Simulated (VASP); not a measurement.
Input of a VASP 6.6.1 run:

File INCAR:

```
ALGO = Normal
DIPOL = 0.5 0.5 0.406
EDIFF = 1E-6
ENCUT = 520
GGA = PE
GGA_COMPAT = F
IDIPOL = 3
ISIF = 2
ISMEAR = 0
ISPIN = 2
LASPH = T
LCHARG = F
LDIPOL = T
LORBIT = 11
LREAL = F
LWAVE = F
MAGMOM = 0 0 0 0 0 0 0 0 0 2
NBANDS = 32
NELM = 200
NELMDL = -8
PREC = Accurate
SIGMA = 0.1
```

File KPOINTS:

```
k-points
0
Gamma
  9 9 1
```

Contents of POSCAR:

```
Al9O
1.0
    2.8535431553      0.0000000000      0.0000000000
   -1.4267715776      2.4712408633      0.0000000000
    0.0000000000      0.0000000000     35.7605581613
Al O
9 1
Direct
    0.3333333333      0.6666666667      0.1118550774
    0.0000000000      0.0000000000      0.1774403133
    0.6666666667      0.3333333333      0.2430255492
    0.0000000000      0.0000000000      0.3086107852
    0.3333333333      0.6666666667      0.3736276285
    0.0000000000      0.0000000000      0.4386134276
    0.6666666667      0.3333333333      0.5047341701
    0.0000000000      0.0000000000      0.5701287275
    0.3333333333      0.6666666667      0.6364709985
    0.6666666667      0.3333333333      0.6932374503
```

Potentials or basis: VASP PAW PBE potentials, release 64 (Al, O).

The run is started by

```sh
$ cat potpaw_PBE.64/Al/POTCAR potpaw_PBE.64/O/POTCAR > POTCAR
$ mpirun -np 1 vasp_std > vasp.out
```

Estimate the net moment.

1.29 μB per cell.

Estimate the largest force.

2.839 eV/Å.

Forces on the atoms (eV/Å):
```
Al   0.000  0.000 -0.095
Al   0.000  0.000  0.026
Al   0.000  0.000  0.000
Al   0.000  0.000 -0.053
Al   0.000  0.000  0.062
Al   0.000  0.000  0.173
Al   0.000  0.000 -0.231
Al   0.000  0.000  0.256
Al   0.000  0.000  2.700
O    0.000  0.000 -2.839
```

The PBE single point behind this (10 atoms in its input) took 13 min of wall time on one MPI rank of virtual AMD Turin. The host was shared with other jobs.
